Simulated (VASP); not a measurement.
A run of VASP 6.6.1 is set up as follows.

File INCAR:

```
PREC     = Accurate       # precision mode
ENCUT    = 520            # plane-wave cutoff, eV
EDIFF    = 1E-6           # SCF threshold, eV
ISMEAR   = 0              # smearing method
SIGMA    = 0.02           # smearing width, eV
LREAL    = Auto         
LASPH    = True           # aspherical terms in the spheres
NELM     = 100            # most SCF steps
ALGO     = Normal         # electronic algorithm
ISIF     = 2              # what is computed and relaxed
LWAVE    = False          # write WAVECAR
LCHARG   = False          # write CHGCAR
GGA      = PE             # functional
IVDW     = 12             # dispersion correction
NBANDS   = 70             # bands
```

Contents of KPOINTS:

```
Automatic mesh
0
Gamma
  2 2 1
```

POSCAR

```
H4C10N
1.0
    5.0487420000      0.0000000000      0.0000000000
    0.0000000000      5.0487420000      0.0000000000
    0.0000000000      0.0000000000     16.1647000000
H C N
8 20 2
Direct
    0.4277868800      0.0000000000      0.0618632000
    0.0722131600      0.0000000000      0.0618632000
    0.9277869200      0.0000000000      0.0618632000
    0.5722132000      0.0000000000      0.0618632000
    0.4277868800      0.5000000400      0.0618632000
    0.0722131600      0.5000000400      0.0618632000
    0.9277869200      0.5000000400      0.0618632000
    0.5722132000      0.5000000400      0.0618632000
    0.2500000200      0.0000000000      0.1011277700
    0.7500000600      0.0000000000      0.1011277700
    0.2500000200      0.5000000400      0.1011277700
    0.7500000600      0.5000000400      0.1011277700
    0.2500000200      0.2500000200      0.1563406700
    0.7500000600      0.2500000200      0.1563406700
    0.2500000200      0.7500000600      0.1563406700
    0.7500000600      0.7500000600      0.1563406700
    0.0051896556      0.2482522710      0.2059884151
    0.5061589834      0.2522324762      0.2117374635
   -0.0063483993      0.7435171318      0.2111212513
    0.4945389247      0.7578562505      0.2191375819
   -0.0275956160     -0.0012494660      0.2565240580
    0.5002908854      0.0251726391      0.2792304100
    0.0028327034      0.4861960825      0.2645870486
    0.4884392328      0.5027595092      0.2690254505
    0.2624530701      0.1531916257      0.3328021846
    0.7712893111      0.0976190755      0.3157215791
    0.2458695038      0.4176702562      0.3139025724
    0.7728027566      0.4117347472      0.3194926361
    0.6458512496      0.5666408284      0.3697600455
    1.0376624524      0.9860691990      0.3442530980
```

Potentials or basis: VASP PAW PBE potentials, release 64 (H, C, N).

The run is started by

```sh
$ cat potpaw_PBE.64/H/POTCAR potpaw_PBE.64/C/POTCAR potpaw_PBE.64/N/POTCAR > POTCAR
$ mpirun -np 1 vasp_std > vasp.out
```

Estimate the dispersion energy per atom.

-0.114 eV.

Estimate the largest force.

8.946 eV/Å.

Forces in eV/Å, atoms in the order of the input:
```
H   -8.936 -0.067  0.020
H    8.889  0.022  0.118
H   -8.932 -0.011  0.072
H    8.931 -0.066  0.055
H   -8.900  0.016  0.023
H    8.911  0.059  0.112
H   -8.918  0.086  0.144
H    8.946 -0.030 -0.024
C    0.477 -0.112  1.167
C   -0.289 -0.113  1.081
C    0.574  0.074  1.164
C   -0.809  0.083  1.059
C    1.128  0.031 -2.278
C    0.162  0.023 -2.515
C   -0.289  0.322  0.125
C   -0.961 -0.327 -0.429
C   -0.004 -0.002 -0.012
C    0.011 -0.007 -0.019
C    0.018 -0.006  0.007
C    0.000  0.025 -0.008
C    0.021 -0.055 -0.106
C   -0.023 -0.016  0.019
C   -0.006  0.020 -0.010
C    0.009  0.013  0.005
C    0.087 -0.016  0.021
C   -0.046  0.032  0.050
C   -0.020  0.042  0.028
C    0.047 -0.037 -0.057
N   -0.061  0.064  0.096
N   -0.018 -0.048  0.094
```

Caveat: the k points lie up to 0.62 Å⁻¹ apart; there is no dipole correction, which matters where the two faces differ.

The PBE+D3(BJ) single point behind this (30 atoms in its input) took 4.4 min on one MPI rank of Intel Xeon Platinum 8488C (Sapphire Rapids). The host was shared with other jobs, which can slow a run.
